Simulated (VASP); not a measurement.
Set up this calculation in VASP 6.6.1, as the native input.

```yaml
Task: relaxation of cell and atoms
Functional: PBE
Potentials_or_basis: VASP PAW PBE potentials, release 64 (Y_sv, Ta_pv, Se)
Cutoff: 600 eV
k_mesh: 3 × 3 × 4
Occupations: gaussian, width 0.1 eV
Spin: no spin polarisation
Dipole_correction: no
Further_INCAR_settings: ALGO = Normal; EDIFF = 1e-06; IBRION = 2; EDIFFG = -0.04; NSW = 90; ISIF = 3
```

The structure of YTaSe3 lies in POSCAR:

```
YTaSe3
1.0
    7.4245050000      0.0000000000      0.0000000000
   -3.7122525000      6.4298099400      0.0000000000
    0.0000000000      0.0000000000      6.2365842000
Y Ta Se
2 2 6
Direct
    0.3333333300      0.6666666700      0.7500000000
    0.6666666700      0.3333333300      0.2500000000
    0.0000000000      0.0000000000      0.0000000000
    0.0000000000      0.0000000000      0.5000000000
    0.8333333300      0.6666666700      0.7500000000
    0.3333333300      0.1666666700      0.7500000000
    0.8333333300      0.1666666700      0.7500000000
    0.1666666700      0.3333333300      0.2500000000
    0.6666666700      0.8333333300      0.2500000000
    0.1666666700      0.8333333300      0.2500000000
```

One way to write it, as run:

INCAR

```
ALGO     = Normal         # electronic algorithm
EDIFF    = 1E-6           # SCF threshold, eV
EDIFFG   = -0.04          # ionic threshold
ENCUT    = 600            # plane-wave cutoff, eV
GGA      = PE             # functional
IBRION   = 2              # ionic algorithm
ISIF     = 3              # what is computed and relaxed
ISMEAR   = 0              # smearing method
LASPH    = True           # aspherical terms in the spheres
LCHARG   = False          # write CHGCAR
LREAL    = False          # projectors in reciprocal space
LWAVE    = False          # write WAVECAR
NELM     = 80             # most SCF steps
NSW      = 90             # ionic steps
PREC     = Accurate       # precision mode
SIGMA    = 0.1            # smearing width, eV
```

KPOINTS

```
k-points
0
Gamma
  3 3 4
```

Potentials or basis: VASP PAW PBE potentials, release 64 (Y_sv, Ta_pv, Se).

The run is started by

```sh
$ cat potpaw_PBE.64/Y_sv/POTCAR potpaw_PBE.64/Ta_pv/POTCAR potpaw_PBE.64/Se/POTCAR > POTCAR
$ mpirun -np 1 vasp_std > vasp.out
```

Results of the run:

```
Relaxed volume                        : 23.25 Å³/atom
Relaxed cell                          : a = 7.020 Å, b = 7.020 Å, c = 5.446 Å, α = 90.00°, β = 90.00°, γ = 120.00°
Space group after relaxing (to 0.1 Å) : P6_3/mmc (No. 194)
Energy gained by relaxing             : 271.5 meV/atom
Ionic steps                           : 9
Pressure after relaxing               : 0.0 GPa
Largest force after relaxing          : 0.010 eV/Å
Band gap on the k mesh                : zero (bands 40 and 41 overlap by 1.17 eV)
```

Caveat: the volume moved by over 15 % at a fixed basis, so the end points are rough; spin-orbit coupling is left out, which moves the levels of the heavy elements.

Run time: 21 min on 1 thread of Intel(R) Xeon(R) Platinum 8559C (Emerald Rapids), with other jobs on the host, peak memory 0.54 GiB.
